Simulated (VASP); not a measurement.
# TeRu (P-6m2) in VASP: single point with PBEsol+U

Aim: the single point of TeRu with PBEsol+U.

Everything below comes from runs of VASP 6.6.1. Logs are shortened: lines on timing, memory, paths and dates and some standing lists are left out, and cuts for length are marked.

### Step 1. The cell of the first run

It takes space group P-6m2 (No. 187, hexagonal). The conventional cell has a = 3.795 Å, b = 3.795 Å, c = 3.704 Å, α = 90.00°, β = 90.00°, γ = 120.00°. Ru (site symmetry -6m2) has 6 Te at 2.87 Å and 8 Ru at 3.70 to 3.80 Å within 3.8 Å. Te (site symmetry -6m2) has 6 Ru at 2.87 Å and 8 Te at 3.70 to 3.80 Å within 3.8 Å.

### Step 2. Single point, PBEsol+U, non-collinear spin, typed start

The input, INCAR:

```
SYSTEM = TeRu
PREC = Accurate ; ENCUT = 500
EDIFF = 1E-6 ; ISMEAR = 0
SIGMA = 0.05 ; LREAL = .False.
LASPH = .True. ; NELM = 300
ALGO = All ; ISIF = 2
LWAVE = .False. ; LCHARG = .False.
LNONCOLLINEAR = .True. ; MAGMOM = 0.167 0.326 -0.436 0 0 0
LORBIT = 11 ; LMAXMIX = 4
LDAU = .True. ; LDAUTYPE = 2
LDAUL = 2 -1 ; LDAUU = 4 0
LDAUJ = 0 0 ; LDAUPRINT = 1
GGA = PS ; NBANDS = 32
GGA_COMPAT = .False. ; ISEARCH = 1
KPAR = 4
```

The input, KPOINTS:

```
regular mesh
0
Gamma
  6 6 5
  0 0 0
```

The input, POSCAR:

```
TeRu
1.0
    3.7950828900      0.0000000000      0.0000000000
   -1.8975414500      3.2866381900      0.0000000000
    0.0000000000      0.0000000000      3.7038128800
Ru Te
1 1
Direct
    0.0000000000      0.0000000000      0.0000000000
    0.6666666667      0.3333333333      0.5000000000
```

Potentials or basis: VASP PAW PBE potentials, release 64 (Ru_pv, Te).

Launch:

```console
> cat potpaw_PBE.64/Ru_pv/POTCAR potpaw_PBE.64/Te/POTCAR > POTCAR
> mpirun -np 4 vasp_ncl > vasp.out
```

OUTCAR:

```text
SYSTEM = TeRu
   PREC = Accurate
   ENCUT = 500
   EDIFF = 1E-6
   ISMEAR = 0
   LREAL = .False.
   LASPH = .True.
   NELM = 300
   ISIF = 2
   LNONCOLLINEAR = .True.
   LORBIT = 11
   GGA = PS

 ion  position               nearest neighbor table
   1  0.000  0.000  0.000-   2 2.87   2 2.87   2 2.87   2 2.87   2 2.87   2 2.87
   2  0.667  0.333  0.500-   1 2.87   1 2.87   1 2.87   1 2.87   1 2.87   1 2.87

  LATTYP: Found a hexagonal cell.
 ALAT       =     3.7950828900
 C/A-ratio  =     0.9759504568

  Lattice vectors:

 A1 = (   3.7950828900,   0.0000000000,   0.0000000000)
 A2 = (  -1.8975414500,   3.2866381900,   0.0000000000)
 A3 = (   0.0000000000,   0.0000000000,   3.7038128800)

Analysis of symmetry for initial positions (statically):
=====================================================================
 Subroutine PRICEL returns:
 Original cell was already a primitive cell.

 Routine SETGRP: Setting up the symmetry group for a
 hexagonal supercell.

 Subroutine GETGRP returns: Found 12 space group operations
 (whereof 12 operations were pure point group operations)
 out of a pool of 24 trial point group operations.

The static configuration has the point symmetry D_3h.

Analysis of symmetry for dynamics (positions and initial velocities):
=====================================================================
 Subroutine PRICEL returns:
 Original cell was already a primitive cell.

 Routine SETGRP: Setting up the symmetry group for a
 hexagonal supercell.

 Subroutine GETGRP returns: Found 12 space group operations
 (whereof 12 operations were pure point group operations)
 out of a pool of 24 trial point group operations.

The dynamic configuration has the point symmetry D_3h.

Analysis of structural, dynamic, and magnetic symmetry:
=====================================================================
 Subroutine PRICEL returns:
 Original cell was already a primitive cell.

 Routine SETGRP: Setting up the symmetry group for a
 hexagonal supercell.

 Subroutine GETGRP returns: Found  1 space group operations
 (whereof  1 operations were pure point group operations)
[... 190 lines left out ...]
  o =  0.7686  v =  0.2577 -0.0807 -0.0057  0.1377 -0.1658  0.3131 -0.1003 -0.0069  0.1753 -0.1922      0.0000 -0.0011 -0.0008  0.0034  0.0017  0.6276 -0.2001 -0.0131  0.3486 -0.3862
  o =  0.8451  v = -0.0364  0.0005 -0.8784 -0.0016  0.0211  0.0119  0.0018  0.4480 -0.0025 -0.0070      0.0000 -0.0008 -0.0687  0.0012  0.0004  0.0093 -0.0015  0.1444  0.0018 -0.0045
  o =  0.8453  v = -0.0160 -0.0017 -0.4428  0.0017  0.0086 -0.0182 -0.0048 -0.8764  0.0075  0.0101      0.0000  0.0009  0.1595 -0.0021 -0.0007  0.0049  0.0001  0.0975 -0.0000 -0.0022

 number of electron      19.9999991 magnetization       0.0039808      0.0081797     -0.0103899

 Free energy of the ion-electron system (eV)
  ---------------------------------------------------
  ext. energy  EPLUGINS =         0.00000000
  ---------------------------------------------------
  free energy    TOTEN  =        -8.00654041 eV

  energy without entropy =       -8.00602057  energy(sigma->0) =       -8.00628049

 E-fermi :   7.9700     XC(G=0): -11.0154

 val. band max:        7.9153088267   @ k =   0.5000  -0.1667   0.0000
 cond. band min:       8.0063623774   @ k =  -0.1667   0.5000   0.0000
 fundamental gap:      0.0910535507
 Fermi energy:         7.9699973393

 k-point     1 :       0.0000    0.0000    0.0000
  band No.  band energies     occupation
      1     -33.9327      1.00000
      2     -33.9160      1.00000
      3     -33.5741      1.00000
      4     -33.5496      1.00000
      5     -33.4450      1.00000
      6     -33.4192      1.00000
[... 829 lines left out ...]
     31      16.8625      0.00000
     32      16.8650      0.00000

 [... further k-points ...]

------------------------ aborting loop because EDIFF is reached ----------------------------------------

  FORCE on cell =-STRESS in cart. coord.  units (eV):
  Direction    XX          YY          ZZ          XY          YZ          ZX
  --------------------------------------------------------------------------------------
  -------------------------------------------------------------------------------------
  Total       -3.3504733     -3.8241205     -4.9705886     -0.4187704     -0.0230057      0.0426406
  in kB     -116.1969011   -132.6233362   -172.3837027    -14.5232688     -0.7978555      1.4788068
  external PRESSURE =    -140.4013133 kB  Pullay stress =       0.0000000 kB

 VOLUME and BASIS-vectors are now :
 -----------------------------------------------------------------------------
  energy-cutoff  :      500.00
  volume of cell :       46.20
      direct lattice vectors                 reciprocal lattice vectors
     3.795082890  0.000000000  0.000000000     0.263498856  0.152131136  0.000000000
    -1.897541450  3.286638190  0.000000000     0.000000000  0.304262271  0.000000000
     0.000000000  0.000000000  3.703812880     0.000000000  0.000000000  0.269992041

 POSITION                                       TOTAL-FORCE (eV/Angst)
 -----------------------------------------------------------------------------------
      0.00000      0.00000      0.00000         0.158334     -0.089747      0.000874
      1.89754      1.09555      1.85191        -0.158334      0.089747     -0.000874
 -----------------------------------------------------------------------------------
    total drift:                                0.004895     -0.002944      0.002558

  FREE ENERGIE OF THE ION-ELECTRON SYSTEM (eV)
  ---------------------------------------------------
  free  energy   TOTEN  =        -8.0065404105 eV

  energy  without entropy=       -8.0060205719  energy(sigma->0) =       -8.00628049

 total charge

# of ion       s       p       d       tot
------------------------------------------
    1        0.213   6.104   6.150  12.466
    2        1.354   1.875   0.071   3.300
--------------------------------------------------
tot          1.567   7.978   6.221  15.766

 magnetization (x)

# of ion       s       p       d       tot
------------------------------------------
    1        0.000  -0.000   0.006   0.006
    2       -0.000  -0.001  -0.000  -0.002
--------------------------------------------------
tot         -0.000  -0.001   0.006   0.005

 magnetization (y)

# of ion       s       p       d       tot
------------------------------------------
    1        0.000  -0.000   0.012   0.012
    2       -0.001  -0.002  -0.000  -0.003
--------------------------------------------------
tot         -0.001  -0.003   0.012   0.008

 magnetization (z)

# of ion       s       p       d       tot
------------------------------------------
    1       -0.000   0.000  -0.015  -0.015
    2        0.001   0.003   0.000   0.005
--------------------------------------------------
tot          0.001   0.003  -0.015  -0.011
```

OSZICAR:

```text
N       E                     dE             d eps       ncg     rms           ort
DAV:   1     0.157778472646E+03    0.15778E+03   -0.10910E+04  5760   0.120E+03
DAV:   2    -0.217739388617E+01   -0.15996E+03   -0.15415E+03  5760   0.312E+02
[... 17 lines left out ...]
 trl 100    -0.800643346977E+01   -0.28506E-02   -0.28512E-02  5760   0.205E-02  -0.185E-02
SDA: 101    -0.800643236275E+01   -0.28495E-02   -0.28512E-02  5760   0.424E-02  -0.181E-02
 trl 102    -0.800666337695E+01   -0.23101E-03   -0.54024E-03  5760   0.424E-02   0.228E-02
CGA: 103    -0.800654061415E+01   -0.10825E-03   -0.54024E-03  5760   0.142E-02   0.105E-02
 trl 104    -0.800654043191E+01    0.18224E-06   -0.43697E-06  5760   0.177E-02   0.177E-02
SDA: 105    -0.800654041050E+01    0.20365E-06   -0.43697E-06  5760   0.142E-02   0.177E-02
   1 F= -.80065404E+01 E0= -.80062805E+01  d E =-.519839E-03  mag=     0.0040     0.0082    -0.0104
```

stdout:

```text
POSCAR found type information on POSCAR RuTe
 POSCAR found :  2 types and       2 ions
 scaLAPACK will be used
 -----------------------------------------------------------------------------
|                                                                             |
[... 99 lines left out ...]
  continued last = 3.838  step=  2.6220 harm=  2.5430 4th-ord=  2.6220
  steps along line     -0.75807E-04   0.75807E-04   0.75807E+00   0.25585E+01   0.38377E+01
  energies along line   0.12987E-08  -0.12987E-08  -0.11406E-04  -0.24120E-04  -0.17431E-04
  final corrected         step=  1.9638 harm=  1.9638 4th-ord=  2.6406
  steps along line     -0.75807E-04   0.75807E-04   0.75807E+00   0.25585E+01   0.38377E+01   0.26219E+01   0.26221E+01
  energies along line   0.12987E-08  -0.12987E-08  -0.11406E-04  -0.24120E-04  -0.17431E-04  -0.24147E-04  -0.24146E-04
 trl  46    -0.79809070861
```

It took 15 min on 4 MPI ranks of Intel Xeon Platinum 8259CL at 2.50GHz (Skylake/Cascade Lake), shared host; peak memory 0.92 GiB.

What came out:

- Free energy: -8.0065 eV
- Pressure: -14.0 GPa
- Largest force: 0.182 eV/Å
- Band gap on the k mesh: zero (bands 20 and 21 overlap by 0.84 eV)
- Net moment: 0.01 μB per cell
- Valence electrons inside the program's atomic spheres: Ru 12.47; Te 3.30

Forces on the atoms (eV/Å):
```
Ru   0.158 -0.090  0.001
Te  -0.158  0.090 -0.001
```

Stress tensor (GPa, compression positive):
```
-11.62  -1.45   0.15
 -1.45 -13.26  -0.08
  0.15  -0.08 -17.24
```

Moments on the atoms (μB; x, y, z):
```
Ru   0.01  0.01 -0.01
Te   0.00  0.00  0.01
```

Caveat: the stress differs along the axes, from -17 to -12 GPa; the PAW data sets were made with another functional, which shifts forces and pressure a little; spin-orbit coupling is left out, which moves the levels of the heavy elements; the U is typed as a test and isn't derived for this compound.

The gap in the log of VASP goes by the Fermi energy; the results here count the filled bands.